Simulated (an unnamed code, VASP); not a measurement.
**Hf3NbO2: VASP beside the unnamed code**

Contents of INCAR:

```
SYSTEM = Hf3NbO2
PREC = Accurate
ENCUT = 600
EDIFF = 1E-6
ISMEAR = 0
SIGMA = 0.1
LREAL = .False.
LASPH = .True.
NELM = 80
ALGO = Fast
ISIF = 3
LWAVE = .False.
LCHARG = .False.
GGA = PE
IBRION = 2
NSW = 100
EDIFFG = -0.01
```

KPOINTS

```
Automatic mesh
0
Gamma
  12 12 4
  0 0 0
```

File POSCAR:

```
Hf3NbO2
1.0
    3.3517643694      0.0000000000      0.0000000000
   -1.6758821847      2.9027130914      0.0000000000
    0.0000000000      0.0000000000     10.6377223547
Hf Nb O
3 1 2
Direct
    0.3333333333      0.6666666667      0.7126475535
    0.6666666667      0.3333333333      0.2873524465
    0.0000000000      0.0000000000      0.0000000000
    0.0000000000      0.0000000000      0.5000000000
    0.3333333333      0.6666666667      0.9174755740
    0.6666666667      0.3333333333      0.0825244260
```

Input for the unnamed code:

```yaml
crystal:
  lattice:
    - [3.3517643694, 0.0, 0.0]
    - [-1.6758821847, 2.9027130914, 0.0]
    - [0.0, 0.0, 10.6377223547]
  atoms:
    - { symbol: Hf, position: [0.3333333333, 0.6666666667, 0.7126475535] }
    - { symbol: Hf, position: [0.6666666667, 0.3333333333, 0.2873524465] }
    - { symbol: Hf, position: [0.0, 0.0, 0.0] }
    - { symbol: Nb, position: [0.0, 0.0, 0.5] }
    - { symbol: O, position: [0.3333333333, 0.6666666667, 0.917475574] }
    - { symbol: O, position: [0.6666666667, 0.3333333333, 0.082524426] }
basis:
  ecutwfc: 420
kpoints:
  mp_grid: { grid: [12, 12, 4] }
hamiltonian:
  xc: pbe
scf:
  occupations: { method: gaussian, width: 0.1 }
output:
  forces: true
  stress: true
  eigenvalues: true
  write_density: true
  write_potential: true
  elf: true
  volumetric_format: npy
relax:
  adjacent_minimum: "off"
  f_tol: 0.01
  max_steps: 80
  cell: { stress_tol: 0.05 }
```

Change from the starting cell: species swapped into the Sn2Pd3Au type (P-3m1, No. 164).

Alike in both runs: task relaxation of cell and atoms; functional PBE; k mesh 12 × 12 × 4; occupations gaussian, width 0.1 eV; no spin polarisation.

|  | VASP | unnamed code |
| --- | --- | --- |
| version | VASP 6.6.1 | unnamed code |
| potentials or method | VASP PAW PBE potentials, release 64 (Hf_pv, Nb_sv, O) | scalar-relativistic, plane waves, PAW |
| plane-wave cutoff (eV) | 600 | 420 |
| valence electrons in the cell | 55 | 103 |

The unnamed code gave:

- gap on the k mesh at the Fermi level, each at its own relaxed structure (eV): none
- relaxed volume (Å³/atom): 17.27
- relaxed length of the cell vector where the two differ most in proportion (Å): 3.363

What did VASP give for the same quantities?

gap on the k mesh at the Fermi level, each at its own relaxed structure (eV): none; relaxed volume (Å³/atom): 17.11; relaxed length of the cell vector where the two differ most in proportion (Å): 3.347.

A gap of «none» marks a metal or a gap that the smearing closes. VASP's potentials hold 55 valence electrons a cell and the unnamed code's 103, so a difference there can come from the potentials and not from the codes.

Neither program's run includes spin-orbit coupling.

Cost of the runs:

- unnamed code: 167 s of wall time on 1 thread of an Arm Neoverse V2, started by `dft run input.yaml --threads 1 --pin off --max-ram 2560MiB --backend cpu --events-out ev --progress --plain --runs-dir out`.

Each time is that of a single run on a shared host, so it is rough. The unnamed code's time covers its whole relaxation, of 6 steps. The unnamed code was a development build. These times show the scale of the cost.
